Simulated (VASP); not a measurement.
# Ag (I4/mmm) in VASP: notebook

The runs below take Ag through single point, with PBEsol.

Program: VASP 6.6.1. These are calculated values, not measurements. Logs are shortened: lines on timing, memory, paths and dates and some standing lists are left out, and cuts for length are marked.

### 1 The cell of the first run

Symmetry: I4/mmm, No. 139, tetragonal system. Conventional cell: a = 2.953 Å, b = 2.953 Å, c = 3.981 Å, α = 90.00°, β = 90.00°, γ = 90.00°. Ag (site symmetry 4/mmm) has 12 Ag at 2.88 to 2.95 Å within 3.8 Å.

### 2 Single point, PBEsol (biaxial strain in the a-b plane: +3.0 %)

File INCAR:

```
ALGO = Fast
EDIFF = 1E-6
ENCUT = 520
GGA = PS
ISIF = 2
ISMEAR = 0
LASPH = T
LCHARG = F
LREAL = F
LWAVE = F
NBANDS = 18
NELM = 100
PREC = Accurate
SIGMA = 0.1
```

File KPOINTS:

```
k-points
0
Gamma
  18 18 14
```

File POSCAR:

```
Ag
1.0
    2.0880346136      2.0880346136      0.0000000000
   -2.0880346136      2.0880346136      0.0000000000
    0.0000000000      0.0000000000      3.9814562923
Ag
2
Direct
    0.0000000000      0.0000000000      0.0000000000
    0.5000000000      0.5000000000      0.5000000000
```

Potentials or basis: VASP PAW PBE potentials, release 64 (Ag).

Command:

```bash
cat potpaw_PBE.64/Ag/POTCAR > POTCAR
mpirun -np 1 vasp_std > vasp.out
```

OUTCAR:

```text
EDIFF = 1E-6
   ENCUT = 520
   GGA = PS
   ISIF = 2
   ISMEAR = 0
   LASPH = T
   LREAL = F
   NELM = 100
   PREC = Accurate

 ion  position               nearest neighbor table
   1  0.000  0.000  0.000-   2 2.88   2 2.88   2 2.88   2 2.88   2 2.88   2 2.88   2 2.88   2 2.88

   2  0.500  0.500  0.500-   1 2.88   1 2.88   1 2.88   1 2.88   1 2.88   1 2.88   1 2.88   1 2.88

  LATTYP: Found a simple tetragonal cell.
 ALAT       =     2.9529268693
 C/A-ratio  =     1.3483084643

  Lattice vectors:

 A1 = (   2.0880346136,   2.0880346136,   0.0000000000)
 A2 = (  -2.0880346136,   2.0880346136,   0.0000000000)
 A3 = (   0.0000000000,   0.0000000000,   3.9814562923)

Analysis of symmetry for initial positions (statically):
=====================================================================
 Subroutine PRICEL returns following result:

  LATTYP: Found a body centered tetragonal cell.
 ALAT       =     2.9529268693
 C/A-ratio  =     1.3483084643

  Lattice vectors:

 A1 = (   0.0000000000,  -2.0880346136,  -1.9907281461)
 A2 = (   0.0000000000,   2.0880346136,  -1.9907281462)
 A3 = (   2.0880346136,   0.0000000000,   1.9907281461)

   2 primitive cells build up your supercell.

 Routine SETGRP: Setting up the symmetry group for a
 simple tetragonal supercell.

 Subroutine GETGRP returns: Found 16 space group operations
 (whereof 16 operations were pure point group operations)
 out of a pool of 16 trial point group operations.

The static configuration has the point symmetry D_4h.

Analysis of symmetry for dynamics (positions and initial velocities):
=====================================================================
 Subroutine PRICEL returns following result:

  LATTYP: Found a body centered tetragonal cell.
 ALAT       =     2.9529268693
 C/A-ratio  =     1.3483084643

  Lattice vectors:

 A1 = (   0.0000000000,  -2.0880346136,  -1.9907281461)
 A2 = (   0.0000000000,   2.0880346136,  -1.9907281462)
 A3 = (   2.0880346136,   0.0000000000,   1.9907281461)

   2 primitive cells build up your supercell.

 Routine SETGRP: Setting up the symmetry group for a
 simple tetragonal supercell.

 Subroutine GETGRP returns: Found 16 space group operations
 (whereof 16 operations were pure point group operations)
 out of a pool of 16 trial point group operations.

The dynamic configuration has the point symmetry D_4h.

 Subroutine INISYM returns: Found 16 space group operations
 (whereof 16 operations are pure point group operations),
 and found     2 'primitive' translations

----------------------------------------------------------------------------------------

                                     Primitive cell

  volume of cell :      17.3587

  direct lattice vectors                    reciprocal lattice vectors
     0.000000000 -2.088034614 -1.990728146     0.239459632 -0.239459632 -0.251164380
     0.000000000  2.088034614 -1.990728146     0.239459632  0.239459632 -0.251164380
     2.088034614  0.000000000  1.990728146     0.478919264  0.000000000  0.000000000

  length of vectors
     2.884941438  2.884941438  2.884941438     0.421622315  0.421622315  0.478919264

  position of ions in fractional coordinates (direct lattice)
     0.000000000  0.000000000  0.000000000

  ion indices of the primitive-cell ions
   primitive index   ion index
                 1           1

----------------------------------------------------------------------------------------

 KPOINTS: k-points

Automatic generation of k-mesh.
 Grid dimensions read from file:
 generate k-points for:   18   18   14

 Generating k-lattice:

  Cartesian coordinates                     Fractional coordinates (reciprocal lattice)
     0.013303313  0.013303313  0.000000000     0.055555556  0.000000000  0.000000000
    -0.013303313  0.013303313  0.000000000     0.000000000  0.055555556  0.000000000
     0.000000000  0.000000000  0.017940313     0.000000000  0.000000000  0.071428571

  Length of vectors
     0.018813726  0.018813726  0.017940313

  Shift w.r.t. Gamma in fractional coordinates (k-lattice)
     0.000000000  0.000000000  0.000000000

 Subroutine IBZKPT returns following result:
 ===========================================

 Found    440 irreducible k-points:

 Following reciprocal coordinates:
            Coordinates               Weight
  0.000000  0.000000  0.000000      1.000000
  0.055556  0.000000  0.000000      4.000000
  0.111111  0.000000  0.000000      4.000000
  0.166667  0.000000  0.000000      4.000000
  0.222222  0.000000  0.000000      4.000000
  0.277778  0.000000  0.000000      4.000000
[... 16 lines left out ...]
  0.277778  0.111111  0.000000      8.000000
  0.333333  0.111111  0.000000      8.000000
 [... further k-points ...]
   k-points           NKPTS =    440   k-points in BZ     NKDIM =    440   number of bands    NBANDS=     18
   number of dos      NEDOS =    301   number of ions     NIONS =      2
   total plane-waves  NPLWV =  17280
   dimension x,y,z NGX =    24 NGY =   24 NGZ =   30
   dimension x,y,z NGXF=    48 NGYF=   48 NGZF=   60
   ions per type =               2
   NGX,Y,Z   is equivalent  to a cutoff of  13.51, 13.51, 12.53 a.u.
   NGXF,Y,Z  is equivalent  to a cutoff of  27.02, 27.02, 25.05 a.u.
 SYSTEM =  unknown system
   PREC   = accura    normal or accurate (medium, high low for compatibility)
   ISTART =      0    job   : 0-new  1-cont  2-samecut
   ICHARG =      2    charge: 1-file 2-atom 10-const
   ISPIN  =      1    spin polarized calculation?
   LNONCOLLINEAR =      F non collinear calculations
   LSORBIT =      F    spin-orbit coupling
   LASPH  =      T    aspherical Exc in radial PAW
   ENCUT  =  520.0 eV  38.22 Ry    6.18 a.u.   5.49  5.49  7.40*2*pi/ulx,y,z
   NELM   =    100;   NELMIN=  2; NELMDL= -5     # of ELM steps
   EDIFF  = 0.1E-05   stopping-criterion for ELM
   LREAL  =      F    real-space projection
   EDIFFG = 0.1E-04   stopping-criterion for IOM
   NSW    =      0    number of steps for IOM
   IBRION =     -1    ionic relax: 0-MD 1-quasi-New 2-CG
   NFREE  =      0    steps in history (QN), initial steepest desc. (CG)
   ISIF   =      2    stress and relaxation
   ISYM   =      2    0-nonsym 1-usesym 2-fastsym
   POTIM  = 0.5000    time-step for ionic-motion
   TEBEG  =    0.0;   TEEND  =   0.0 temperature during run
   PSTRESS=    0.0 pullay stress
   NELECT =      22.0000    total number of electrons
   NUPDOWN=      -1.0000    fix difference up-down
   EMIN   =  10.00;   EMAX   =-10.00  energy-range for DOS
   EFERMI =   0.00;   METHOD = LEGACY
   ISMEAR =     0;   SIGMA  =   0.10  broadening in eV -4-tet -1-fermi 0-gaus
   EFERMI_NEDOS =   21; number of points for ismear=-14 and -15
   IALGO  =     68    algorithm
   IMIX   =      4    mixing-type and parameters
     AMIX     =   0.40;   BMIX     =  1.00
     AMIX_MAG =   1.60;   BMIX_MAG =  1.00
  volume/ion in A,a.u.               =      17.36       117.14
  Fermi-wavevector in a.u.,A,eV,Ry     =   1.406155  2.657248 26.902428  1.977273
  Thomas-Fermi vector in A             =   2.528544
   LORBIT       =      0    0 simple, 1 ext, 2 COOP (PROOUT), +10 PAW based schemes
   GGA     = PS    functional components
   LHFCALC =     F    Hartree Fock is set to
   AEXX    =    0.0000 exact exchange contribution
   IVDW    =     0    specifies the selected vdW correction
   LEPSILON=     F    determine dielectric tensor
   LRPA    =     F    only Hartree local field effects (RPA)
 non-spin polarized calculation
 RMM-DIIS sequential band-by-band and
 Gauss-broadening in eV      SIGMA  =   0.10
  energy-cutoff  :      520.00
  volume of cell :       34.72
 maximum number of plane-waves:       959
 NGX is ok and might be reduce to    24

 number of electron      22.0000004 magnetization

 Free energy of the ion-electron system (eV)
  ---------------------------------------------------
  ext. energy  EPLUGINS =         0.00000000
  ---------------------------------------------------
  free energy    TOTEN  =        -6.59580714 eV

  energy without entropy =       -6.59305518  energy(sigma->0) =       -6.59443116

 E-fermi :   8.0081     XC(G=0): -12.3053

 val. band max:        7.9903347623   @ k =   0.2778   0.0556   0.3571
 cond. band min:       8.0260958078   @ k =   0.5000   0.1111   0.3571
 fundamental gap:      0.0357610455
 Fermi energy:         8.0080535633

 k-point     1 :       0.0000    0.0000    0.0000
  band No.  band energies     occupation
      1       0.2869      2.00000
      2       1.6833      2.00000
      3       1.8197      2.00000
      4       3.1905      2.00000
      5       3.1905      2.00000
      6       3.4714      2.00000
[... 10 lines left out ...]
     17      24.4007      0.00000
     18      24.4043      0.00000

 k-point     2 :       0.0556    0.0000    0.0000
  band No.  band energies     occupation
      1       0.3487      2.00000
      2       1.7144      2.00000
      3       1.8494      2.00000
      4       3.1768      2.00000
      5       3.2065      2.00000
      6       3.4909      2.00000
[... 10 lines left out ...]
     17      24.3835      0.00000
     18      24.9512      0.00000

 k-point     3 :       0.1111    0.0000    0.0000
  band No.  band energies     occupation
      1       0.5308      2.00000
      2       1.7957      2.00000
      3       1.9457      2.00000
      4       3.1381      2.00000
      5       3.2538      2.00000
      6       3.5444      2.00000
[... 10 lines left out ...]
     17      24.3288      0.00000
     18      25.6921      0.00000

 k-point     4 :       0.1667    0.0000    0.0000
  band No.  band energies     occupation
      1       0.8230      2.00000
      2       1.9060      2.00000
      3       2.1156      2.00000
      4       3.0820      2.00000
      5       3.3313      2.00000
      6       3.6146      2.00000
[... 375 lines left out ...]
      4       2.8447      2.00000
      5       3.6243      2.00000
      6       3.7028      2.00000
[... 10 lines left out ...]
     17      23.4618      0.00000
     18      25.9185      0.00000

 k-point    23 :       0.2778    0.1111    0.0000
  band No.  band energies     occupation
      1       1.8052      2.00000
      2       2.3161      2.00000
      3       2.6361      2.00000
      4       2.7737      2.00000
      5       3.6048      2.00000
      6       3.6082      2.00000
[... 10 lines left out ...]
     17      22.4212      0.00000
     18      25.5578      0.00000

 k-point    24 :       0.3333    0.1111    0.0000
  band No.  band energies     occupation
      1       2.1851      2.00000
      2       2.4799      2.00000
      3       2.7247      2.00000
      4       2.8245      2.00000
      5       3.3306      2.00000
      6       3.4827      2.00000
[... 10 lines left out ...]
     17      21.2479      0.00000
     18      24.6158      0.00000

 [... further k-points ...]

------------------------ aborting loop because EDIFF is reached ----------------------------------------

  FORCE on cell =-STRESS in cart. coord.  units (eV):
  Direction    XX          YY          ZZ          XY          YZ          ZX
  --------------------------------------------------------------------------------------
  -------------------------------------------------------------------------------------
  Total       -1.0859490     -1.0859490     -0.7969164      0.0000000      0.0000000     -0.0000000
  in kB      -50.1155703    -50.1155703    -36.7769733      0.0000000      0.0000000     -0.0000000
  external PRESSURE =     -45.6693713 kB  Pullay stress =       0.0000000 kB

 VOLUME and BASIS-vectors are now :
 -----------------------------------------------------------------------------
  energy-cutoff  :      520.00
  volume of cell :       34.72
      direct lattice vectors                 reciprocal lattice vectors
     2.088034614  2.088034614  0.000000000     0.239459632  0.239459632  0.000000000
    -2.088034614  2.088034614  0.000000000    -0.239459632  0.239459632  0.000000000
     0.000000000  0.000000000  3.981456292     0.000000000  0.000000000  0.251164380

 POSITION                                       TOTAL-FORCE (eV/Angst)
 -----------------------------------------------------------------------------------
      0.00000      0.00000      0.00000        -0.000000     -0.000000      0.000000
      0.00000      2.08803      1.99073         0.000000      0.000000     -0.000000
 -----------------------------------------------------------------------------------
    total drift:                               -0.000000      0.000000     -0.000000

  FREE ENERGIE OF THE ION-ELECTRON SYSTEM (eV)
  ---------------------------------------------------
  free  energy   TOTEN  =        -6.5958071444 eV

  energy  without entropy=       -6.5930551777  energy(sigma->0) =       -6.59443116
```

Run time: 56 s. Hardware: 1 thread of Intel Xeon 6975P-C (Granite Rapids), shared host; peak memory 0.32 GiB.

Results:

```yaml
Free_energy: -6.5958 eV
Pressure: -4.6 GPa
Band_gap_on_the_k_mesh: zero (bands 11 and 12 overlap by 9.28 eV)
```

Stress tensor (GPa, compression positive):
```
-5.01  0.00  0.00
 0.00 -5.01  0.00
 0.00  0.00 -3.68
```

Caveat: the cell differs from its parent crystal (biaxial strain in the a-b plane: +3.0 %); the cell stands under tension; the PAW data sets were made with another functional, which shifts forces and pressure a little.

### 3 Single point, PBEsol (biaxial strain in the a-b plane: +4.5 %)

File INCAR:

```
SYSTEM = Ag
PREC     = Accurate       ! precision mode
ENCUT    = 520            ! plane-wave cutoff, eV
EDIFF    = 1E-7           ! SCF threshold, eV
ISMEAR   = 0              ! smearing method
SIGMA    = 0.1            ! smearing width, eV
LREAL    = .False.        ! projectors in reciprocal space
LASPH    = .True.         ! aspherical terms in the spheres
NELM     = 100            ! most SCF steps
ALGO     = Fast           ! electronic algorithm
ISIF     = 2              ! what is computed and relaxed
LWAVE    = .False.        ! write WAVECAR
LCHARG   = .False.        ! write CHGCAR
GGA      = PS             ! functional
NBANDS   = 18             ! bands
```

File KPOINTS:

```
regular mesh
0
Gamma
  18 18 14
  0 0 0
```

File POSCAR:

```
Ag
1.0
    2.1184428847      2.1184428847      0.0000000000
   -2.1184428847      2.1184428847      0.0000000000
    0.0000000000      0.0000000000      3.9449663670
Ag
2
Direct
    0.0000000000      0.0000000000      0.0000000000
    0.5000000000      0.5000000000      0.5000000000
```

Potentials or basis: VASP PAW PBE potentials, release 64 (Ag).

Command:

```bash
cat potpaw_PBE.64/Ag/POTCAR > POTCAR
mpirun -np 1 vasp_std > vasp.out
```

OUTCAR:

```text
SYSTEM = Ag
   PREC = Accurate
   ENCUT = 520
   EDIFF = 1E-7
   ISMEAR = 0
   LREAL = .False.
   LASPH = .True.
   NELM = 100
   ISIF = 2
   GGA = PS

 ion  position               nearest neighbor table
   1  0.000  0.000  0.000-   2 2.89   2 2.89   2 2.89   2 2.89   2 2.89   2 2.89   2 2.89   2 2.89

   2  0.500  0.500  0.500-   1 2.89   1 2.89   1 2.89   1 2.89   1 2.89   1 2.89   1 2.89   1 2.89

  LATTYP: Found a simple tetragonal cell.
 ALAT       =     2.9959306587
 C/A-ratio  =     1.3167749245

  Lattice vectors:

 A1 = (   2.1184428847,   2.1184428847,   0.0000000000)
 A2 = (  -2.1184428847,   2.1184428847,   0.0000000000)
 A3 = (   0.0000000000,   0.0000000000,   3.9449663670)

Analysis of symmetry for initial positions (statically):
=====================================================================
 Subroutine PRICEL returns following result:

  LATTYP: Found a body centered tetragonal cell.
 ALAT       =     2.9959306587
 C/A-ratio  =     1.3167749245

  Lattice vectors:

 A1 = (   0.0000000000,  -2.1184428847,  -1.9724831835)
 A2 = (   0.0000000000,   2.1184428847,  -1.9724831835)
 A3 = (   2.1184428847,   0.0000000000,   1.9724831835)

[... 181 lines left out ...]

 E-fermi :   7.7551     XC(G=0): -12.1888

 val. band max:        7.7474792084   @ k =   0.5000   0.1111   0.3571
 cond. band min:       7.7656435585   @ k =   0.3889   0.2778   0.3571
 fundamental gap:      0.0181643501
 Fermi energy:         7.7551408787

 k-point     1 :       0.0000    0.0000    0.0000
  band No.  band energies     occupation
      1       0.1647      2.00000
      2       1.5462      2.00000
      3       1.6719      2.00000
      4       2.9611      2.00000
      5       2.9611      2.00000
      6       3.3587      2.00000
[... 481 lines left out ...]
      5       3.1747      2.00000
      6       3.2945      2.00000
[... 10 lines left out ...]
     17      20.9830      0.00000
     18      23.9275      0.00000

 [... further k-points ...]

------------------------ aborting loop because EDIFF is reached ----------------------------------------

  FORCE on cell =-STRESS in cart. coord.  units (eV):
  Direction    XX          YY          ZZ          XY          YZ          ZX
  --------------------------------------------------------------------------------------
  -------------------------------------------------------------------------------------
  Total       -1.4836589     -1.4836589     -1.1206693      0.0000000      0.0000000      0.0000000
  in kB      -67.1332720    -67.1332720    -50.7085562      0.0000000      0.0000000      0.0000000
  external PRESSURE =     -61.6583667 kB  Pullay stress =       0.0000000 kB

 VOLUME and BASIS-vectors are now :
 -----------------------------------------------------------------------------
  energy-cutoff  :      520.00
  volume of cell :       35.41
      direct lattice vectors                 reciprocal lattice vectors
     2.118442885  2.118442885  0.000000000     0.236022412  0.236022412  0.000000000
    -2.118442885  2.118442885  0.000000000    -0.236022412  0.236022412  0.000000000
     0.000000000  0.000000000  3.944966367     0.000000000  0.000000000  0.253487586

 POSITION                                       TOTAL-FORCE (eV/Angst)
 -----------------------------------------------------------------------------------
      0.00000      0.00000      0.00000        -0.000000     -0.000000     -0.000000
      0.00000      2.11844      1.97248         0.000000      0.000000      0.000000
 -----------------------------------------------------------------------------------
    total drift:                               -0.000000      0.000000     -0.000000

  FREE ENERGIE OF THE ION-ELECTRON SYSTEM (eV)
  ---------------------------------------------------
  free  energy   TOTEN  =        -6.5679111875 eV

  energy  without entropy=       -6.5649825220  energy(sigma->0) =       -6.56644685
```

Wall time 66 s (1 thread of Intel Xeon 6975P-C (Granite Rapids), shared host); peak memory 0.33 GiB.

Results:

```
Free energy            : -6.5679 eV
Pressure               : -6.2 GPa
Band gap on the k mesh : zero (bands 11 and 12 overlap by 9.21 eV)
```

Stress tensor (GPa, compression positive):
```
-6.71  0.00  0.00
 0.00 -6.71  0.00
 0.00  0.00 -5.07
```

Levels at points of the mesh, in eV from the Fermi level:
```csv
k point,band 7,band 8,band 9,band 10,band 11,band 12,band 13,band 14,band 15,band 16
"(0.00, 0.00, 0.00)",-3.92,-3.50,-2.97,-2.73,-2.73,2.39,7.57,9.56,9.56,15.85
"(0.50, 0.00, 0.00)",-4.10,-4.10,-3.76,-3.76,-0.90,-0.90,9.56,9.56,9.87,9.87
"(0.50, 0.50, 0.00)",-2.91,-2.91,-2.63,-2.63,1.16,1.16,5.83,5.83,10.80,10.80
"(0.00, 0.00, 0.50)",-3.95,-3.95,-3.46,-3.46,-3.44,-3.44,13.81,13.81,13.81,13.81
"(0.50, 0.00, 0.50)",-3.05,-3.05,-2.85,-2.85,-0.38,-0.38,3.37,3.37,14.84,14.84
"(0.50, 0.50, 0.50)",-3.66,-3.66,-2.91,-2.91,5.77,5.77,5.77,5.77,6.23,6.23
```

Caveat: the cell differs from its parent crystal (biaxial strain in the a-b plane: +4.5 %); the cell stands under tension; the PAW data sets were made with another functional, which shifts forces and pressure a little.

The gap in the log of VASP goes by the Fermi energy; the results here count the filled bands.